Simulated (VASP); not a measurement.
Wanted: the native input for a VASP 6.6.1 run.

```
Task                   : single point
Functional             : PBE
Potentials or basis    : VASP PAW PBE potentials, release 64 (In_d, Sb)
Cutoff                 : 520 eV
k mesh                 : 6 × 6 × 10
Occupations            : gaussian, width 0.1 eV
Spin                   : no spin polarisation
Dipole correction      : no
Further INCAR settings : ALGO = Normal; EDIFF = 1e-07; NBANDS = 26
```

The structure of InSb lies in POSCAR:

```
InSb
1.0
    5.8595943908     -0.0120408515     -0.1005347480
   -0.0120766135      5.9090717055     -0.0148073365
   -0.0547213077     -0.0080358025      3.2514192437
In Sb
2 2
Direct
    0.0028042434      0.0066341898      0.0101768982
    0.4908034277      0.4931787652      0.9855535168
   -0.0010512680      0.5047063651      0.2522785669
    0.4941219100     -0.0044030648      0.7449950991
```

This cell differs from its parent crystal: atoms moved at random and the cell strained at random.

The input as run:

INCAR

```
SYSTEM = InSb
ALGO = Normal ; EDIFF = 1E-7
ENCUT = 520 ; GGA = PE
ISIF = 2 ; ISMEAR = 0
LASPH = .True. ; LCHARG = .False.
LREAL = .False. ; LWAVE = .False.
NBANDS = 26 ; NELM = 100
PREC = Accurate ; SIGMA = 0.1
```

KPOINTS

```
k-points
0
Gamma
  6 6 10
  0 0 0
```

Potentials or basis: VASP PAW PBE potentials, release 64 (In_d, Sb).

Run with:

```sh
$ cat potpaw_PBE.64/In_d/POTCAR potpaw_PBE.64/Sb/POTCAR > POTCAR
$ mpirun -np 1 vasp_std > vasp.out
```

Results of the run:

```yaml
Pressure: 0.6 GPa
Largest_force: 0.134 eV/Å
Band_gap_on_the_k_mesh: zero (bands 18 and 19 overlap by 2.89 eV)
```

Caveat: the cell differs from its parent crystal (atoms moved at random and the cell strained at random); spin-orbit coupling is left out, which moves the levels of the heavy elements.

Run time: 5.9 min on 1 thread of Intel(R) Xeon(R) Platinum 8375C CPU @ 2.90GHz (Ice Lake), with other jobs on the host, peak memory 0.57 GiB.
